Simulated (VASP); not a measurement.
A run of VASP 6.6.1 is set up as follows.

File INCAR:

```
SYSTEM = CoSi2
PREC = Accurate
ENCUT = 520
EDIFF = 1E-6
ISMEAR = 0
SIGMA = 0.1
LREAL = .FALSE.
LASPH = .TRUE.
NELM = 60
ALGO = Normal
ISIF = 2
LWAVE = .FALSE.
LCHARG = .TRUE.
GGA = PE
LELF = .TRUE.
LVHAR = .TRUE.
NBANDS = 16
```

KPOINTS

```
regular mesh
0
G
  14 14 14
  0 0 0
```

File POSCAR:

```
CoSi2
1.0
    0.0000000000      2.5969840005      2.5969840005
    2.5969840005      0.0000000000      2.5969840005
    2.5969840005      2.5969840005      0.0000000000
Co Si
1 2
Direct
    0.0000000000      0.0000000000      0.0000000000
    0.2500000000      0.2500000000      0.2500000000
    0.7500000000      0.7500000000      0.7500000000
```

Potentials or basis: VASP PAW PBE potentials, release 64 (Co, Si).

Command:

```sh
$ cat potpaw_PBE.64/Co/POTCAR potpaw_PBE.64/Si/POTCAR > POTCAR
$ mpirun -np 1 vasp_std > vasp.out
```

Estimate the band gap on the k mesh.

zero (an odd number of electrons rules out a gap without spin polarisation).

Predict the pressure.

20.7 GPa.

Caveat: the cell stands under pressure; the run has no spin polarisation. Spin polarisation is off, so any magnetic state and its effect on volume and gap are missing.

Time and hardware: the PBE single point behind this (3 atoms in its input) took 30 s (wall time) on one MPI rank of Intel Xeon Platinum 8559C (Emerald Rapids). The host was shared with other jobs, which can slow a run.
